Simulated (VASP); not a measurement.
# TiO2 (R-3m) in VASP: single point with PBE+D3(BJ)+U

Aim: the single point of TiO2 with PBE+D3(BJ)+U.

Everything below comes from runs of VASP 6.6.1. Logs are shortened: lines on timing, memory, paths and dates and some standing lists are left out, and cuts for length are marked.

**1. The cell of the first run**

It takes space group R-3m (No. 166, trigonal). The conventional cell has a = 3.149 Å, b = 3.149 Å, c = 15.743 Å, α = 90.00°, β = 90.00°, γ = 120.00°. Within 2.8 Å of Ti (site symmetry -3m) lie 6 O at 2.09 Å. O (site symmetry 3m) has 3 Ti at 2.09 Å and 3 O at 2.74 Å within 2.8 Å.

**2. Single point, PBE+D3(BJ)+U**

The input, INCAR:

```
SYSTEM = TiO2
PREC = Accurate
ENCUT = 1340
EDIFF = 1E-6
ISMEAR = 0
SIGMA = 0.05
LREAL = .FALSE.
LASPH = .TRUE.
NELM = 200
ALGO = Normal
ISIF = 2
LWAVE = .FALSE.
LCHARG = .FALSE.
LMAXMIX = 4
LDAU = .TRUE.
LDAUTYPE = 2
LDAUL = 2 -1
LDAUU = 4 0
LDAUJ = 0 0
LDAUPRINT = 1
GGA = PE
IVDW = 12
NBANDS = 19
GGA_COMPAT = .FALSE.
```

The input, KPOINTS:

```
regular mesh
0
G
  9 9 9
  0 0 0
```

The input, POSCAR:

```
TiO2
1.0
    1.5742500000      0.9088936613      5.2476666667
   -1.5742500000      0.9088936613      5.2476666667
    0.0000000000     -1.8177873226      5.2476666667
Ti O
1 2
Direct
    0.0000000000      0.0000000000      0.0000000000
    0.6017580785      0.6017580785      0.6017580785
    0.3982419215      0.3982419215      0.3982419215
```

Potentials or basis: VASP PAW PBE potentials, release 64 (Ti_sv, O_h).

Run with:

```bash
cat potpaw_PBE.64/Ti_sv/POTCAR potpaw_PBE.64/O_h/POTCAR > POTCAR
mpirun -np 1 vasp_std > vasp.out
```

OUTCAR:

```text
SYSTEM = TiO2
   PREC = Accurate
   ENCUT = 1340
   EDIFF = 1E-6
   ISMEAR = 0
   LREAL = .FALSE.
   LASPH = .TRUE.
   NELM = 200
   ISIF = 2
   GGA = PE
   IVDW = 12
 IVDW          = 12

 ion  position               nearest neighbor table
   1  0.000  0.000  0.000-   2 2.09   2 2.09   3 2.09   3 2.09   2 2.09   3 2.09
   2  0.602  0.602  0.602-   1 2.09   1 2.09   1 2.09
   3  0.398  0.398  0.398-   1 2.09   1 2.09   1 2.09

  LATTYP: Found a trigonal (rhomboedric) cell.
 ALAT       =     5.5535894874
 COS(alpha) =     0.8392948290

  Lattice vectors:

 A1 = (   1.5742500000,   0.9088936613,   5.2476666667)
 A2 = (  -1.5742500000,   0.9088936613,   5.2476666667)
 A3 = (   0.0000000000,  -1.8177873226,   5.2476666667)

Analysis of symmetry for initial positions (statically):
=====================================================================
 Subroutine PRICEL returns:
 Original cell was already a primitive cell.

 Routine SETGRP: Setting up the symmetry group for a
 trigonal (rhombohedral) supercell.

 Subroutine GETGRP returns: Found 12 space group operations
 (whereof 12 operations were pure point group operations)
 out of a pool of 12 trial point group operations.

The static configuration has the point symmetry D_3d.

Analysis of symmetry for dynamics (positions and initial velocities):
=====================================================================
 Subroutine PRICEL returns:
 Original cell was already a primitive cell.

 Routine SETGRP: Setting up the symmetry group for a
 trigonal (rhombohedral) supercell.

 Subroutine GETGRP returns: Found 12 space group operations
 (whereof 12 operations were pure point group operations)
 out of a pool of 12 trial point group operations.

The dynamic configuration has the point symmetry D_3d.

 Subroutine INISYM returns: Found 12 space group operations
 (whereof 12 operations are pure point group operations),
 and found     1 'primitive' translations

----------------------------------------------------------------------------------------

                                     Primitive cell

  volume of cell :      45.0510

  direct lattice vectors                    reciprocal lattice vectors
     1.574250000  0.908893661  5.247666667     0.317611561  0.183373120  0.063520295
    -1.574250000  0.908893661  5.247666667    -0.317611561  0.183373120  0.063520295
     0.000000000 -1.817787323  5.247666667     0.000000000 -0.366746241  0.063520295

  length of vectors
     5.553589487  5.553589487  5.553589487     0.372206438  0.372206438  0.372206438

  position of ions in fractional coordinates (direct lattice)
     0.000000000  0.000000000  0.000000000
     0.601758078  0.601758078  0.601758078
     0.398241922  0.398241922  0.398241922

  ion indices of the primitive-cell ions
   primitive index   ion index
                 1           1
                 2           2
                 3           3

----------------------------------------------------------------------------------------

 KPOINTS: regular mesh

Automatic generation of k-mesh.
 Grid dimensions read from file:
 generate k-points for:    9    9    9

 Generating k-lattice:

  Cartesian coordinates                     Fractional coordinates (reciprocal lattice)
     0.035290173  0.020374791  0.007057811     0.111111111  0.000000000  0.000000000
    -0.035290173  0.020374791  0.007057811     0.000000000  0.111111111  0.000000000
     0.000000000 -0.040749582  0.007057811     0.000000000  0.000000000  0.111111111

  Length of vectors
     0.041356271  0.041356271  0.041356271

  Shift w.r.t. Gamma in fractional coordinates (k-lattice)
     0.000000000  0.000000000  0.000000000

 Subroutine IBZKPT returns following result:
 ===========================================

 Found     85 irreducible k-points:

 Following reciprocal coordinates:
            Coordinates               Weight
  0.000000  0.000000  0.000000      1.000000
  0.111111 -0.000000  0.000000      6.000000
  0.222222  0.000000  0.000000      6.000000
  0.333333  0.000000  0.000000      6.000000
  0.444444  0.000000  0.000000      6.000000
  0.111111  0.111111  0.000000      6.000000
[... 16 lines left out ...]
 -0.333333  0.333333  0.000000      6.000000
  0.444444  0.444444  0.000000      6.000000
 [... further k-points ...]
   k-points           NKPTS =     85   k-points in BZ     NKDIM =     85   number of bands    NBANDS=     19
   number of dos      NEDOS =    301   number of ions     NIONS =      3
   total plane-waves  NPLWV = 343000
   dimension x,y,z NGX =    70 NGY =   70 NGZ =   70
   dimension x,y,z NGXF=   140 NGYF=  140 NGZF=  140
   ions per type =               1   2
   NGX,Y,Z   is equivalent  to a cutoff of  20.95, 20.95, 20.95 a.u.
   NGXF,Y,Z  is equivalent  to a cutoff of  41.91, 41.91, 41.91 a.u.
 SYSTEM =  TiO2
   PREC   = accura    normal or accurate (medium, high low for compatibility)
   ISTART =      0    job   : 0-new  1-cont  2-samecut
   ICHARG =      2    charge: 1-file 2-atom 10-const
   ISPIN  =      1    spin polarized calculation?
   LNONCOLLINEAR =      F non collinear calculations
   LSORBIT =      F    spin-orbit coupling
   LASPH  =      T    aspherical Exc in radial PAW
   ENCUT  = 1340.0 eV  98.49 Ry    9.92 a.u.  16.58 16.58 16.58*2*pi/ulx,y,z
   NELM   =    200;   NELMIN=  2; NELMDL= -5     # of ELM steps
   EDIFF  = 0.1E-05   stopping-criterion for ELM
   LREAL  =      F    real-space projection
[... 7 lines left out ...]
   TEBEG  =    0.0;   TEEND  =   0.0 temperature during run
   PSTRESS=    0.0 pullay stress
   NELECT =      24.0000    total number of electrons
   NUPDOWN=      -1.0000    fix difference up-down
   EMIN   =  10.00;   EMAX   =-10.00  energy-range for DOS
   EFERMI =   0.00;   METHOD = LEGACY
   ISMEAR =     0;   SIGMA  =   0.05  broadening in eV -4-tet -1-fermi 0-gaus
   EFERMI_NEDOS =   21; number of points for ismear=-14 and -15
   IALGO  =     38    algorithm
   IMIX   =      4    mixing-type and parameters
     AMIX     =   0.40;   BMIX     =  1.00
     AMIX_MAG =   1.60;   BMIX_MAG =  1.00
  volume/ion in A,a.u.               =      15.02       101.34
  Fermi-wavevector in a.u.,A,eV,Ry     =   1.327121  2.507895 23.963259  1.761250
  Thomas-Fermi vector in A             =   2.456457
   LORBIT       =      0    0 simple, 1 ext, 2 COOP (PROOUT), +10 PAW based schemes
 LDA+U is selected, type is set to LDAUTYPE =  2
   angular momentum for each species LDAUL =     2   -1
   U (eV)           for each species LDAUU =   4.0  0.0
   J (eV)           for each species LDAUJ =   0.0  0.0
   GGA     = PE    functional components
   LHFCALC =     F    Hartree Fock is set to
   AEXX    =    0.0000 exact exchange contribution
   IVDW    =    12    specifies the selected vdW correction
   LEPSILON=     F    determine dielectric tensor
   LRPA    =     F    only Hartree local field effects (RPA)
 non-spin polarized calculation
 Gauss-broadening in eV      SIGMA  =   0.05
  energy-cutoff  :     1340.00
  volume of cell :       45.05
 maximum number of plane-waves:      5060
 NGX is ok and might be reduce to    70

atom =   1  type =  1  l = 2

 onsite density matrix

spin component  1

  0.1589 -0.0000  0.0000 -0.0833 -0.0000
 -0.0000  0.1705 -0.0000 -0.0000 -0.0833
  0.0000 -0.0000  0.0816 -0.0000  0.0000
 -0.0833 -0.0000 -0.0000  0.1705  0.0000
 -0.0000 -0.0833  0.0000  0.0000  0.1589

spin component  2

  0.1589 -0.0000  0.0000 -0.0833 -0.0000
 -0.0000  0.1705 -0.0000 -0.0000 -0.0833
  0.0000 -0.0000  0.0816 -0.0000  0.0000
 -0.0833 -0.0000 -0.0000  0.1705  0.0000
 -0.0000 -0.0833  0.0000  0.0000  0.1589

 occupancies and eigenvectors

  o =  0.0812  v = -0.7311  0.0000  0.0000 -0.6823 -0.0000  0.0000  0.0000  0.0000  0.0000  0.0000      0.0000  0.0000  0.0000  0.0000  0.0000  0.0000  0.0000  0.0000  0.0000  0.0000
  o =  0.0812  v =  0.0000  0.0000  0.0000  0.0000  0.0000 -0.7311  0.0000  0.0000 -0.6823 -0.0000      0.0000  0.0000  0.0000  0.0000  0.0000  0.0000  0.0000  0.0000  0.0000  0.0000
  o =  0.0812  v =  0.0000  0.6823 -0.0000 -0.0000  0.7311  0.0000  0.0000  0.0000  0.0000  0.0000      0.0000  0.0000  0.0000  0.0000  0.0000  0.0000  0.0000  0.0000  0.0000  0.0000
  o =  0.0812  v =  0.0000  0.0000  0.0000  0.0000  0.0000  0.0000  0.6823 -0.0000 -0.0000  0.7311      0.0000  0.0000  0.0000  0.0000  0.0000  0.0000  0.0000  0.0000  0.0000  0.0000
  o =  0.0816  v =  0.0000 -0.0000 -1.0000  0.0000 -0.0000  0.0000  0.0000  0.0000  0.0000  0.0000      0.0000  0.0000  0.0000  0.0000  0.0000  0.0000  0.0000  0.0000  0.0000  0.0000
  o =  0.0816  v =  0.0000  0.0000  0.0000  0.0000  0.0000  0.0000 -0.0000 -1.0000  0.0000 -0.0000      0.0000  0.0000  0.0000  0.0000  0.0000  0.0000  0.0000  0.0000  0.0000  0.0000
  o =  0.2482  v =  0.6823  0.0000  0.0000 -0.7311 -0.0000  0.0000  0.0000  0.0000  0.0000  0.0000      0.0000  0.0000  0.0000  0.0000  0.0000  0.0000  0.0000  0.0000  0.0000  0.0000
  o =  0.2482  v =  0.0000  0.0000  0.0000  0.0000  0.0000  0.6823  0.0000  0.0000 -0.7311 -0.0000      0.0000  0.0000  0.0000  0.0000  0.0000  0.0000  0.0000  0.0000  0.0000  0.0000
  o =  0.2482  v =  0.0000  0.7311 -0.0000  0.0000 -0.6823  0.0000  0.0000  0.0000  0.0000  0.0000      0.0000  0.0000  0.0000  0.0000  0.0000  0.0000  0.0000  0.0000  0.0000  0.0000
  o =  0.2482  v =  0.0000  0.0000  0.0000  0.0000  0.0000  0.0000  0.7311 -0.0000  0.0000 -0.6823      0.0000  0.0000  0.0000  0.0000  0.0000  0.0000  0.0000  0.0000  0.0000  0.0000

 number of electron      24.0000000 magnetization

 Free energy of the ion-electron system (eV)
  ---------------------------------------------------
  ext. energy  EPLUGINS =         0.00000000
  ---------------------------------------------------
  free energy    TOTEN  =       -23.56196348 eV

  energy without entropy =      -23.56196348  energy(sigma->0) =      -23.56196348

 E-fermi :   1.7893     XC(G=0):  -9.1776

 val. band max:        1.4288246359   @ k =  -0.1111   0.1111   0.0000
 cond. band min:       4.0321064951   @ k =   0.0000   0.0000   0.0000
 fundamental gap:      2.6032818592
 Fermi energy:         1.7892785851

 k-point     1 :       0.0000    0.0000    0.0000
  band No.  band energies     occupation
      1     -56.7375      2.00000
      2     -32.9181      2.00000
      3     -32.6959      2.00000
      4     -32.6959      2.00000
      5     -15.6977      2.00000
      6     -14.3206      2.00000
[... 505 lines left out ...]
      6     -14.5387      2.00000
[... 11 lines left out ...]
     18      12.4501      0.00000
     19      12.9121      0.00000

 [... further k-points ...]

------------------------ aborting loop because EDIFF is reached ----------------------------------------

 Edisp (eV)   -0.48887

 E8    (eV) :    -0.1891

  FORCE on cell =-STRESS in cart. coord.  units (eV):
  Direction    XX          YY          ZZ          XY          YZ          ZX
  --------------------------------------------------------------------------------------
  -------------------------------------------------------------------------------------
  Total      -5.68856    -5.68856    -3.58443     0.00000    -0.00000     0.00000
  in kB    -202.30605  -202.30605  -127.47553     0.00000    -0.00000     0.00000
  external pressure =     -177.36 kB  Pullay stress =        0.00 kB

 VOLUME and BASIS-vectors are now :
 -----------------------------------------------------------------------------
  energy-cutoff  :     1340.00
  volume of cell :       45.05
      direct lattice vectors                 reciprocal lattice vectors
     1.574250000  0.908893661  5.247666667     0.317611561  0.183373120  0.063520295
    -1.574250000  0.908893661  5.247666667    -0.317611561  0.183373120  0.063520295
     0.000000000 -1.817787323  5.247666667     0.000000000 -0.366746241  0.063520295

 POSITION                                       TOTAL-FORCE (eV/Angst)
 -----------------------------------------------------------------------------------
      0.00000      0.00000      0.00000         0.000000     -0.000000     -0.000000
      0.00000      0.00000      9.47348         0.000000      0.000000      1.624586
      0.00000      0.00000      6.26952         0.000000      0.000000     -1.624586
 -----------------------------------------------------------------------------------
    total drift:                               -0.000000      0.000000      0.000000

  FREE ENERGIE OF THE ION-ELECTRON SYSTEM (eV)
  ---------------------------------------------------
  free  energy   TOTEN  =       -24.0508335810 eV

  energy  without entropy=      -24.0508335810  energy(sigma->0) =      -24.05083358
```

It took 36 min on 1 thread of Intel Xeon Platinum 8259CL at 2.50GHz (Skylake/Cascade Lake), shared host; peak memory 0.86 GiB.

What came out:

| Item | Value |
| --- | --- |
| Free energy | -24.0508 eV |
| Pressure | -17.7 GPa |
| Largest force | 1.625 eV/Å |
| Band gap on the k mesh | 2.60 eV (least direct gap 2.80 eV) |
| Dispersion energy per atom | -0.163 eV |

Forces on the atoms (eV/Å):
```
Ti   0.000  0.000  0.000
O    0.000  0.000  1.625
O    0.000  0.000 -1.625
```

Eigenvalues of the final occupation matrices:
```tsv
site	spin	trace	eigenvalues
site 1 d	1	0.74	0.08 0.08 0.08 0.25 0.25
site 1 d	2	0.74	0.08 0.08 0.08 0.25 0.25
```

Caveat: the stress differs along the axes, from -20 to -13 GPa; forces of over 1 eV/Å act on the atoms, so gaps and moduli don't describe the material at rest. A k mesh can miss the band edges.
